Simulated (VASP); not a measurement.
# TiCo (P4/nmm) in VASP: single point with r2SCAN

Aim: the single point of TiCo with r2SCAN.

Program: VASP 6.6.1. These are calculated values, not measurements. Logs are shortened: lines on timing, memory, paths and dates and some standing lists are left out, and cuts for length are marked.

## Step 1: The cell of the first run

Symmetry: P4/nmm, No. 129, tetragonal system. Conventional cell: a = 3.007 Å, b = 3.007 Å, c = 6.055 Å, α = 90.00°, β = 90.00°, γ = 90.00°. Within 3.4 Å of Ti (site symmetry 4mm) lie 6 Co at 2.57 to 3.26 Å and 8 Ti at 2.80 to 3.01 Å. Within 3.3 Å of Co (site symmetry 4mm) lie 8 Co at 2.52 to 3.01 Å and 6 Ti at 2.57 to 3.26 Å.

## Step 2: Single point, r2SCAN, collinear spin, ferrimagnetic start

File POSCAR:

```
TiCo
1.0
    3.0066413990      0.0000000000      0.0000000000
    0.0000000000      3.0066413990      0.0000000000
    0.0000000000      0.0000000000      6.0552304874
Ti Co
2 2
Direct
    0.0000000000      0.5000000000      0.6502209638
    0.5000000000      0.0000000000      0.3497790362
    0.0000000000      0.5000000000      0.1118596752
    0.5000000000      0.0000000000      0.8881403248
```

File INCAR.step1:

```
SYSTEM = TiCo
PREC     = Accurate       ! precision mode
ENCUT    = 660            ! plane-wave cutoff, eV
ISMEAR   = 0              ! smearing method
SIGMA    = 0.1            ! smearing width, eV
LREAL    = .False.        ! projectors in reciprocal space
LASPH    = .True.         ! aspherical terms in the spheres
NELM     = 200            ! most SCF steps
ISPIN    = 2              ! spin polarisation
MAGMOM   = -0.26 -0.26 1.88 1.88 ! initial moments
LMAXMIX  = 4              ! l up to which the mixer works
NBANDS   = 33             ! bands
GGA      = PE             ! functional
ALGO     = Normal         ! electronic algorithm
EDIFF    = 1E-5           ! SCF threshold, eV
LWAVE    = .True.         ! write WAVECAR
LCHARG   = .False.        ! write CHGCAR
GGA_COMPAT= .False.      
KPAR     = 4
```

File INCAR.step2:

```
SYSTEM = TiCo
PREC     = Accurate       ! precision mode
ENCUT    = 660            ! plane-wave cutoff, eV
EDIFF    = 1E-6           ! SCF threshold, eV
ISMEAR   = 0              ! smearing method
SIGMA    = 0.1            ! smearing width, eV
LREAL    = .False.        ! projectors in reciprocal space
LASPH    = .True.         ! aspherical terms in the spheres
NELM     = 200            ! most SCF steps
ALGO     = Normal         ! electronic algorithm
ISIF     = 2              ! what is computed and relaxed
LWAVE    = .False.        ! write WAVECAR
LCHARG   = .True.         ! write CHGCAR
ISPIN    = 2              ! spin polarisation
MAGMOM   = -0.26 -0.26 1.88 1.88 ! initial moments
LORBIT   = 11             ! projections on sites
LMAXMIX  = 4              ! l up to which the mixer works
METAGGA  = R2SCAN         ! meta-GGA
LMIXTAU  = .True.       
LVHAR    = .True.       
NBANDS   = 33             ! bands
ISTART   = 1            
GGA_COMPAT= .False.      
KPAR     = 4
```

File KPOINTS:

```
Automatic mesh
0
Gamma
  14 14 8
  0 0 0
```

Potentials or basis: VASP PAW PBE potentials, release 64 (Ti_sv, Co).

Command:

```
cat potpaw_PBE.64/Ti_sv/POTCAR potpaw_PBE.64/Co/POTCAR > POTCAR
cp INCAR.step1 INCAR
mpirun -np 4 vasp_std > vasp.out
cp INCAR.step2 INCAR
mpirun -np 4 vasp_std > vasp.out
```

OUTCAR:

```text
SYSTEM = TiCo
   PREC = Accurate
   ENCUT = 660
   EDIFF = 1E-6
   ISMEAR = 0
   LREAL = .False.
   LASPH = .True.
   NELM = 200
   ISIF = 2
   ISPIN = 2
   LORBIT = 11
   METAGGA = R2SCAN
   ISTART = 1

 ion  position               nearest neighbor table
   1  0.000  0.500  0.650-   4 2.57   4 2.57   4 2.57   4 2.57   3 2.80   2 2.80   2 2.80   2 2.80
                             2 2.80
   2  0.500  0.000  0.350-   3 2.57   3 2.57   3 2.57   3 2.57   4 2.80   1 2.80   1 2.80   1 2.80
                             1 2.80
   3  0.000  0.500  0.112-   4 2.52   4 2.52   4 2.52   4 2.52   2 2.57   2 2.57   2 2.57   2 2.57
                             1 2.80
   4  0.500  0.000  0.888-   3 2.52   3 2.52   3 2.52   3 2.52   1 2.57   1 2.57   1 2.57   1 2.57
                             2 2.80

  LATTYP: Found a simple tetragonal cell.
 ALAT       =     3.0066413990
 C/A-ratio  =     2.0139516769

  Lattice vectors:

 A1 = (   3.0066413990,   0.0000000000,   0.0000000000)
 A2 = (   0.0000000000,   3.0066413990,   0.0000000000)
 A3 = (   0.0000000000,   0.0000000000,   6.0552304874)

Analysis of symmetry for initial positions (statically):
=====================================================================
 Subroutine PRICEL returns:
 Original cell was already a primitive cell.

 Routine SETGRP: Setting up the symmetry group for a
 simple tetragonal supercell.

 Subroutine GETGRP returns: Found 16 space group operations
 (whereof  8 operations were pure point group operations)
 out of a pool of 16 trial point group operations.

The static configuration has the point symmetry D_2d.
 The point group associated with its full space group is D_4h.

Analysis of symmetry for dynamics (positions and initial velocities):
=====================================================================
 Subroutine PRICEL returns:
 Original cell was already a primitive cell.

 Routine SETGRP: Setting up the symmetry group for a
 simple tetragonal supercell.

 Subroutine GETGRP returns: Found 16 space group operations
 (whereof  8 operations were pure point group operations)
 out of a pool of 16 trial point group operations.

The dynamic configuration has the point symmetry D_2d.
 The point group associated with its full space group is D_4h.

Analysis of structural, dynamic, and magnetic symmetry:
=====================================================================
 Subroutine PRICEL returns:
 Original cell was already a primitive cell.

 Routine SETGRP: Setting up the symmetry group for a
 simple tetragonal supercell.

 Subroutine GETGRP returns: Found 16 space group operations
 (whereof  8 operations were pure point group operations)
[... 137 lines left out ...]
   LRPA    =     F    only Hartree local field effects (RPA)
 spin polarized calculation
 Gauss-broadening in eV      SIGMA  =   0.10
  energy-cutoff  :      660.00
  volume of cell :       54.74
 maximum number of plane-waves:      2142
 NGX is ok and might be reduce to    28

 number of electron      42.0000004 magnetization       2.4915590

 Free energy of the ion-electron system (eV)
  ---------------------------------------------------
  ext. energy  EPLUGINS =         0.00000000
  ---------------------------------------------------
  free energy    TOTEN  =       -53.16299822 eV

  energy without entropy =      -53.15188895  energy(sigma->0) =      -53.15744359

 E-fermi :   9.2081     XC(G=0): -13.4569

 val. band max:        9.1980327933   @ k =   0.5000   0.2857   0.2500
 cond. band min:       9.2085049243   @ k =   0.3571   0.2143   0.1250
 fundamental gap:      0.0104721310
 Fermi energy:         9.2081474366

 spin component 1

 k-point     1 :       0.0000    0.0000    0.0000
  band No.  band energies     occupation
      1     -49.3946      1.00000
      2     -49.2630      1.00000
      3     -24.7721      1.00000
      4     -24.4984      1.00000
      5     -24.4984      1.00000
      6     -24.4051      1.00000
[... 853 lines left out ...]
     32      14.5305      0.00000
     33      18.4207      0.00000

 [... further k-points ...]

 spin component 2

 k-point     1 :       0.0000    0.0000    0.0000
  band No.  band energies     occupation
      1     -49.6761      1.00000
      2     -49.5458      1.00000
      3     -25.0639      1.00000
      4     -24.7771      1.00000
      5     -24.7771      1.00000
      6     -24.7057      1.00000
[... 853 lines left out ...]
     32      14.4994      0.00000
     33      18.7783      0.00000

 [... further k-points ...]

------------------------ aborting loop because EDIFF is reached ----------------------------------------

  FORCE on cell =-STRESS in cart. coord.  units (eV):
  Direction    XX          YY          ZZ          XY          YZ          ZX
  --------------------------------------------------------------------------------------
  -------------------------------------------------------------------------------------
  Total        0.1069834      0.1069834      0.1060216      0.0000000      0.0000000      0.0000000
  in kB        3.1313612      3.1313612      3.1032099      0.0000000      0.0000000      0.0000000
  external PRESSURE =       3.1219774 kB  Pullay stress =       0.0000000 kB

 VOLUME and BASIS-vectors are now :
 -----------------------------------------------------------------------------
  energy-cutoff  :      660.00
  volume of cell :       54.74
      direct lattice vectors                 reciprocal lattice vectors
     3.006641399  0.000000000  0.000000000     0.332597030  0.000000000  0.000000000
     0.000000000  3.006641399  0.000000000     0.000000000  0.332597030  0.000000000
     0.000000000  0.000000000  6.055230487     0.000000000  0.000000000  0.165146480

 POSITION                                       TOTAL-FORCE (eV/Angst)
 -----------------------------------------------------------------------------------
      0.00000      1.50332      3.93724        -0.000000     -0.000000      0.018242
      1.50332      0.00000      2.11799        -0.000000      0.000000     -0.018242
      0.00000      1.50332      0.67734         0.000000      0.000000     -0.013908
      1.50332      0.00000      5.37789        -0.000000      0.000000      0.013908
 -----------------------------------------------------------------------------------
    total drift:                                0.000000      0.000000      0.000000

  FREE ENERGIE OF THE ION-ELECTRON SYSTEM (eV)
  ---------------------------------------------------
  free  energy   TOTEN  =       -53.1629982204 eV

  energy  without entropy=      -53.1518889517  energy(sigma->0) =      -53.15744359

 total charge

# of ion       s       p       d       tot
------------------------------------------
    1        2.247   6.175   1.866  10.287
    2        2.247   6.175   1.866  10.287
    3        0.525   0.481   7.217   8.223
    4        0.525   0.481   7.217   8.223
--------------------------------------------------
tot          5.544  13.311  18.165  37.020

 magnetization (x)

# of ion       s       p       d       tot
------------------------------------------
    1       -0.005  -0.024  -0.228  -0.257
    2       -0.005  -0.024  -0.228  -0.257
    3        0.026  -0.058   1.692   1.660
    4        0.026  -0.058   1.692   1.660
--------------------------------------------------
tot          0.042  -0.165   2.929   2.806
```

Run time: 9.9 min. Hardware: 4 MPI ranks of Intel Xeon 6975P-C (Granite Rapids), shared host; peak memory 0.74 GiB.

Results:

* Free energy: -53.1630 eV
* Pressure: 0.3 GPa
* Largest force: 0.018 eV/Å
* Net moment: 2.49 μB per cell
* Site moments: Ti -0.26; Co +1.66 μB
* Valence electrons inside the program's atomic spheres: Ti 10.29; Co 8.22

Forces in eV/Å, atoms in the order of the input:
```
Ti   0.000  0.000  0.018
Ti   0.000  0.000 -0.018
Co   0.000  0.000 -0.014
Co   0.000  0.000  0.014
```

Caveat: the PAW data sets were made with another functional, which shifts forces and pressure a little.
